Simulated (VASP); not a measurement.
A run of VASP 6.6.1 is set up as follows.

File INCAR:

```
ALGO = Normal
EDIFF = 1E-6
ENCUT = 520
GGA = PS
ISIF = 2
ISMEAR = 0
LASPH = T
LCHARG = T
LELF = T
LREAL = F
LVHAR = T
LWAVE = F
NBANDS = 16
NELM = 80
PREC = Accurate
SIGMA = 0.05
```

KPOINTS

```
k-points
0
Gamma
  9 9 9
```

File POSCAR:

```
Mg2NCl
1.0
    1.6606666161      0.9587863178      6.2430960800
   -1.6606666161      0.9587863178      6.2430960800
    0.0000000000     -1.9175726357      6.2430960800
Mg N Cl
2 1 1
Direct
    0.2228150000      0.2228150000      0.2228150000
    0.7771850000      0.7771850000      0.7771850000
    0.5000000000      0.5000000000      0.5000000000
    0.0000000000      0.0000000000      0.0000000000
```

Potentials or basis: VASP PAW PBE potentials, release 64 (Mg, N, Cl).

Launch:

```sh
$ cat potpaw_PBE.64/Mg/POTCAR potpaw_PBE.64/N/POTCAR potpaw_PBE.64/Cl/POTCAR > POTCAR
$ mpirun -np 1 vasp_std > vasp.out
```

What does it give for the pressure?

-5.4 GPa.

Estimate the band gap on the k mesh.

1.66 eV.

Forces on the atoms (eV/Å):
```
Mg   0.000  0.000 -0.375
Mg   0.000  0.000  0.375
N    0.000  0.000  0.000
Cl   0.000  0.000  0.000
```

Caveat: the cell differs from its parent crystal (strain +0.000 along x and y, +0.040 along z); the stress differs along the axes, from -9 to -4 GPa; the PAW data sets were made with another functional, which shifts forces and pressure a little. A k mesh can miss the band edges.

The PBEsol single point behind this (4 atoms in its input) took 4 min on one MPI rank of Intel Xeon (Emerald Rapids). The host was shared with other jobs.
